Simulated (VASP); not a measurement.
# AlCr2C (P6_3/mmc) in VASP: single point with r2SCAN

Aim: the single point of AlCr2C with r2SCAN.

All numbers are computed with VASP 6.6.1; they aren't measurements. Logs are shortened: lines on timing, memory, paths and dates and some standing lists are left out, and cuts for length are marked.

## (1) The cell of the first run

The structure is hexagonal, space group P6_3/mmc (No. 194). Conventional cell: a = 2.823 Å, b = 2.823 Å, c = 12.630 Å, α = 90.00°, β = 90.00°, γ = 120.00°. Within 3.6 Å of Al (site symmetry -6m2) lie 6 Cr at 2.65 Å and 6 Al at 2.82 Å and 6 C at 3.55 Å. Within 2.7 Å of Cr (site symmetry 3m) lie 3 C at 1.95 Å and 3 Al at 2.65 Å and 3 Cr at 2.69 Å. C (site symmetry -3m) has 6 Cr at 1.95 Å within 2.6 Å.

## (2) Single point, r2SCAN

Input file POSCAR:

```
AlCr2C
1.0
    2.8228927783      0.0000000000      0.0000000000
   -1.4114463891      2.4446968581      0.0000000000
    0.0000000000      0.0000000000     12.6301547845
Al Cr C
2 4 2
Direct
    0.6666666667      0.3333333333      0.2500000000
    0.3333333333      0.6666666667      0.7500000000
    0.3333333333      0.6666666667      0.4154601237
    0.6666666667      0.3333333333      0.9154601237
    0.6666666667      0.3333333333      0.5845398763
    0.3333333333      0.6666666667      0.0845398763
    0.0000000000      0.0000000000      0.5000000000
    0.0000000000      0.0000000000      0.0000000000
```

Input file INCAR.step1:

```
SYSTEM = AlCr2C
PREC = Accurate ; ENCUT = 660
ISMEAR = 0 ; SIGMA = 0.1
LREAL = .FALSE. ; LASPH = .TRUE.
NELM = 120 ; NBANDS = 45
GGA = PE ; ALGO = Normal
EDIFF = 1E-5 ; LWAVE = .TRUE.
LCHARG = .FALSE. ; GGA_COMPAT = .FALSE.
```

Input file INCAR.step2:

```
SYSTEM = AlCr2C
PREC = Accurate ; ENCUT = 660
EDIFF = 1E-6 ; ISMEAR = 0
SIGMA = 0.1 ; LREAL = .FALSE.
LASPH = .TRUE. ; NELM = 120
ALGO = Normal ; ISIF = 2
LWAVE = .FALSE. ; LCHARG = .TRUE.
METAGGA = R2SCAN ; LMIXTAU = .TRUE.
LELF = .TRUE. ; LVHAR = .TRUE.
NBANDS = 45 ; ISTART = 1
GGA_COMPAT = .FALSE.
```

Input file KPOINTS:

```
regular mesh
0
G
  15 15 4
  0 0 0
```

Potentials or basis: VASP PAW PBE potentials, release 64 (Al, Cr_sv, C).

The run is started by

```
> cat potpaw_PBE.64/Al/POTCAR potpaw_PBE.64/Cr_sv/POTCAR potpaw_PBE.64/C/POTCAR > POTCAR
> cp INCAR.step1 INCAR
> mpirun -np 1 vasp_std > vasp.out
> cp INCAR.step2 INCAR
> mpirun -np 1 vasp_std > vasp.out
```

OUTCAR:

```text
SYSTEM = AlCr2C
   PREC = Accurate
   ENCUT = 660
   EDIFF = 1E-6
   ISMEAR = 0
   LREAL = .FALSE.
   LASPH = .TRUE.
   NELM = 120
   ISIF = 2
   METAGGA = R2SCAN
   ISTART = 1

 ion  position               nearest neighbor table
   1  0.667  0.333  0.250-   3 2.65   6 2.65   3 2.65   6 2.65   3 2.65   6 2.65
   2  0.333  0.667  0.750-   4 2.65   5 2.65   4 2.65   5 2.65   4 2.65   5 2.65
   3  0.333  0.667  0.415-   7 1.95   7 1.95   7 1.95   1 2.65   1 2.65   1 2.65   5 2.69   5 2.69
                             5 2.69
   4  0.667  0.333  0.915-   8 1.95   8 1.95   8 1.95   2 2.65   2 2.65   2 2.65   6 2.69   6 2.69
                             6 2.69
   5  0.667  0.333  0.585-   7 1.95   7 1.95   7 1.95   2 2.65   2 2.65   2 2.65   3 2.69   3 2.69
                             3 2.69
   6  0.333  0.667  0.085-   8 1.95   8 1.95   8 1.95   1 2.65   1 2.65   1 2.65   4 2.69   4 2.69
                             4 2.69
   7  0.000  0.000  0.500-   3 1.95   5 1.95   3 1.95   5 1.95   5 1.95   3 1.95
   8  0.000  0.000  0.000-   4 1.95   6 1.95   6 1.95   4 1.95   4 1.95   6 1.95

  LATTYP: Found a hexagonal cell.
 ALAT       =     2.8228927783
 C/A-ratio  =     4.4741886343

  Lattice vectors:

 A1 = (   2.8228927783,   0.0000000000,   0.0000000000)
 A2 = (  -1.4114463891,   2.4446968581,   0.0000000000)
 A3 = (   0.0000000000,   0.0000000000,  12.6301547845)

Analysis of symmetry for initial positions (statically):
=====================================================================
 Subroutine PRICEL returns:
 Original cell was already a primitive cell.

 Routine SETGRP: Setting up the symmetry group for a
 hexagonal supercell.

 Subroutine GETGRP returns: Found 24 space group operations
 (whereof 12 operations were pure point group operations)
 out of a pool of 24 trial point group operations.

The static configuration has the point symmetry D_3d.
 The point group associated with its full space group is D_6h.

Analysis of symmetry for dynamics (positions and initial velocities):
=====================================================================
 Subroutine PRICEL returns:
 Original cell was already a primitive cell.

 Routine SETGRP: Setting up the symmetry group for a
 hexagonal supercell.

 Subroutine GETGRP returns: Found 24 space group operations
 (whereof 12 operations were pure point group operations)
 out of a pool of 24 trial point group operations.

The dynamic configuration has the point symmetry D_3d.
[... 118 lines left out ...]
   ISIF   =      2    stress and relaxation
   ISYM   =      2    0-nonsym 1-usesym 2-fastsym
   POTIM  = 0.5000    time-step for ionic-motion
   TEBEG  =    0.0;   TEEND  =   0.0 temperature during run
   PSTRESS=    0.0 pullay stress
   NELECT =      70.0000    total number of electrons
   NUPDOWN=      -1.0000    fix difference up-down
   EMIN   =  10.00;   EMAX   =-10.00  energy-range for DOS
   EFERMI =   0.00;   METHOD = LEGACY
   ISMEAR =     0;   SIGMA  =   0.10  broadening in eV -4-tet -1-fermi 0-gaus
   EFERMI_NEDOS =   21; number of points for ismear=-14 and -15
   IALGO  =     38    algorithm
   IMIX   =      4    mixing-type and parameters
     AMIX     =   0.40;   BMIX     =  1.00
     AMIX_MAG =   1.60;   BMIX_MAG =  1.00
  volume/ion in A,a.u.               =      10.90        73.52
  Fermi-wavevector in a.u.,A,eV,Ry     =   1.521709  2.875612 31.505610  2.315597
  Thomas-Fermi vector in A             =   2.630387
   LORBIT       =      0    0 simple, 1 ext, 2 COOP (PROOUT), +10 PAW based schemes
   METAGGA = R2SCAN    functional components
   LHFCALC =     F    Hartree Fock is set to
   AEXX    =    0.0000 exact exchange contribution
   IVDW    =     0    specifies the selected vdW correction
   LEPSILON=     F    determine dielectric tensor
   LRPA    =     F    only Hartree local field effects (RPA)
 non-spin polarized calculation
 Gauss-broadening in eV      SIGMA  =   0.10
  energy-cutoff  :      660.00
  volume of cell :       87.16
 maximum number of plane-waves:      3384
 NGX is ok and might be reduce to    24
   NGX = 11   NGY = 11   NGZ = 53

 number of electron      70.0000034 magnetization

 Free energy of the ion-electron system (eV)
  ---------------------------------------------------
  ext. energy  EPLUGINS =         0.00000000
  ---------------------------------------------------
  free energy    TOTEN  =       -94.46321502 eV

  energy without entropy =      -94.43368419  energy(sigma->0) =      -94.44844961

 E-fermi :  11.7998     XC(G=0): -13.5673

 val. band max:       11.7832706235   @ k =   0.3333   0.0000   0.2500
 cond. band min:      11.8017929754   @ k =   0.2000   0.0667   0.0000
 fundamental gap:      0.0185223519
 Fermi energy:        11.7997983474

 k-point     1 :       0.0000    0.0000    0.0000
  band No.  band energies     occupation
      1     -63.0231      2.00000
      2     -63.0230      2.00000
      3     -62.9653      2.00000
      4     -62.9652      2.00000
      5     -33.3020      2.00000
      6     -33.3006      2.00000
[... 1141 lines left out ...]
     44      14.5163      0.00000
     45      15.1289      0.00000

 [... further k-points ...]

------------------------ aborting loop because EDIFF is reached ----------------------------------------

  FORCE on cell =-STRESS in cart. coord.  units (eV):
  Direction    XX          YY          ZZ          XY          YZ          ZX
  --------------------------------------------------------------------------------------
  -------------------------------------------------------------------------------------
  Total       -0.6403304     -0.6403304     -0.7094469     -0.0000000      0.0000000      0.0000000
  in kB      -11.7702757    -11.7702757    -13.0407461     -0.0000000      0.0000000      0.0000000
  external PRESSURE =     -12.1937658 kB  Pullay stress =       0.0000000 kB

 VOLUME and BASIS-vectors are now :
 -----------------------------------------------------------------------------
  energy-cutoff  :      660.00
  volume of cell :       87.16
      direct lattice vectors                 reciprocal lattice vectors
     2.822892778  0.000000000  0.000000000     0.354246540  0.204524335  0.000000000
    -1.411446389  2.444696858  0.000000000     0.000000000  0.409048671  0.000000000
     0.000000000  0.000000000 12.630154785     0.000000000  0.000000000  0.079175593

 POSITION                                       TOTAL-FORCE (eV/Angst)
 -----------------------------------------------------------------------------------
      1.41145      0.81490      3.15754        -0.000000      0.000000      0.000000
     -0.00000      1.62980      9.47262         0.000000     -0.000000      0.000000
     -0.00000      1.62980      5.24733         0.000000      0.000000     -0.016939
      1.41145      0.81490     11.56240        -0.000000     -0.000000     -0.016939
      1.41145      0.81490      7.38283        -0.000000     -0.000000      0.016939
     -0.00000      1.62980      1.06775         0.000000      0.000000      0.016939
      0.00000      0.00000      6.31508        -0.000000     -0.000000      0.000000
      0.00000      0.00000      0.00000        -0.000000     -0.000000      0.000000
 -----------------------------------------------------------------------------------
    total drift:                               -0.000001      0.000001     -0.000000

  FREE ENERGIE OF THE ION-ELECTRON SYSTEM (eV)
  ---------------------------------------------------
  free  energy   TOTEN  =       -94.4632150183 eV

  energy  without entropy=      -94.4336841941  energy(sigma->0) =      -94.44844961
```

OUTCAR.step1:

```text
SYSTEM = AlCr2C
   PREC = Accurate
   ENCUT = 660
   ISMEAR = 0
   LREAL = .FALSE.
   LASPH = .TRUE.
[... 1404 lines left out ...]
     -0.00000      1.62980      1.06775         0.000000     -0.000000      0.097182
      0.00000      0.00000      6.31508         0.000000     -0.000000     -0.000000
      0.00000      0.00000      0.00000         0.000000     -0.000000     -0.000000
 -----------------------------------------------------------------------------------
    total drift:                               -0.000001      0.000001     -0.000000

  FREE ENERGIE OF THE ION-ELECTRON SYSTEM (eV)
  ---------------------------------------------------
  free  energy   TOTEN  =       -65.9013033039 eV

  energy  without entropy=      -65.8689597538  energy(sigma->0) =      -65.88513153
```

OSZICAR.step1:

```text
N       E                     dE             d eps       ncg     rms          rms(c)
DAV:   1     0.142636072478E+04    0.14264E+04   -0.41274E+04 10832   0.565E+03
DAV:   2     0.839545567589E+02   -0.13424E+04   -0.13094E+04  9759   0.116E+03
DAV:   3    -0.616642294676E+02   -0.14562E+03   -0.14139E+03 11065   0.387E+02
DAV:   4    -0.752896351183E+02   -0.13625E+02   -0.13280E+02 12212   0.101E+02
DAV:   5    -0.796395438868E+02   -0.43499E+01   -0.43253E+01 13652   0.415E+01    0.454E+01
DAV:   6    -0.720599677364E+02    0.75796E+01   -0.24575E+02 13404   0.170E+02    0.264E+01
DAV:   7    -0.660502619970E+02    0.60097E+01   -0.94125E+01 13252   0.109E+02    0.778E+00
DAV:   8    -0.657272021432E+02    0.32306E+00   -0.83629E+00 13604   0.291E+01    0.381E+00
DAV:   9    -0.658651400632E+02   -0.13794E+00   -0.16847E+00 13595   0.658E+00    0.306E+00
DAV:  10    -0.659047071163E+02   -0.39567E-01   -0.33437E-01 13103   0.455E+00    0.112E+00
DAV:  11    -0.659005974042E+02    0.41097E-02   -0.10591E-01 13172   0.317E+00    0.570E-01
DAV:  12    -0.659012094399E+02   -0.61204E-03   -0.98251E-03 13270   0.716E-01    0.183E-01
DAV:  13    -0.659012836228E+02   -0.74183E-04   -0.16276E-03 13729   0.282E-01    0.752E-02
DAV:  14    -0.659013043260E+02   -0.20703E-04   -0.28853E-04 11623   0.154E-01    0.224E-02
DAV:  15    -0.659013033039E+02    0.10221E-05   -0.37145E-05  5936   0.323E-02
   1 F= -.65901303E+02 E0= -.65885132E+02  d E =-.323436E-01
```

Wall time 25 min (1 thread of AMD EPYC 7R13 (Zen 3), shared host); peak memory 0.47 GiB.

What came out:

```yaml
Free_energy: -94.4632 eV
Pressure: -1.2 GPa
Largest_force: 0.017 eV/Å
Band_gap_on_the_k_mesh: zero (bands 35 and 36 overlap by 0.90 eV)
```

Forces on the atoms (eV/Å):
```
Al   0.000  0.000  0.000
Al   0.000  0.000  0.000
Cr   0.000  0.000 -0.017
Cr   0.000  0.000 -0.017
Cr   0.000  0.000  0.017
Cr   0.000  0.000  0.017
C    0.000  0.000  0.000
C    0.000  0.000  0.000
```

Stress tensor (GPa, compression positive):
```
-1.18  0.00  0.00
 0.00 -1.18  0.00
 0.00  0.00 -1.30
```

Levels at points of the mesh, in eV from the Fermi level:
```
           k point  band 31  band 32  band 33  band 34  band 35  band 36  band 37  band 38
(0.00, 0.00, 0.00)    -1.04    -1.04    -1.02    -1.02    -0.32    -0.32    -0.28    -0.28
(0.00, 0.00, 0.50)    -1.03    -1.03    -1.03    -1.03    -0.30    -0.30    -0.30    -0.30
```

Caveat: the PAW data sets were made with another functional, which shifts forces and pressure a little; the run has no spin polarisation. Spin polarisation is off, so any magnetic state and its effect on volume and gap are missing.
